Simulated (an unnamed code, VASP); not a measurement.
## One calculation of Hg, two programs

```
Hg
1.0
     6.20882   -4.38824    0.00000
     6.20882    4.38824    0.00000
    -2.56180    0.00000    5.18340
Hg
8
Direct
  0.82600 0.82600 0.17400
  0.17400 0.17400 0.82600
  0.24800 0.24800 0.18600
  0.75200 0.75200 0.81400
  0.76910 0.30290 0.18100
  0.69710 0.23090 0.81900
  0.23090 0.69710 0.81900
  0.30290 0.76910 0.18100
```

Alike in both runs: task single point; functional PBE; k mesh 4 × 4 × 4; occupations gaussian, width 0.1 eV; no spin polarisation.

|  | VASP | unnamed code |
| --- | --- | --- |
| version | VASP 6.6.1 | unnamed code |
| potentials or method | VASP PAW PBE potentials, release 64 (Hg) | scalar-relativistic, plane waves, PAW |
| plane-wave cutoff (eV) | 520 | 420 |
| valence electrons in the cell | 96 | 160 |

|  | VASP | unnamed code | unnamed code less VASP |
| --- | --- | --- | --- |
| gap on the k mesh at the Fermi level (eV) | none | none | - |
| rms of the force components (eV/Å) | 25.784 | 25.361 | -0.4225 |

Atom by atom the forces differ by 0.424 eV/Å (rms over components). A gap of «none» marks a metal or a gap that the smearing closes. With one functional, cell and mesh, what is left measures potentials, basis and numerics. VASP's potentials hold 96 valence electrons a cell and the unnamed code's 160, so a difference there can come from the potentials and not from the codes.

Neither program's run includes spin-orbit coupling.
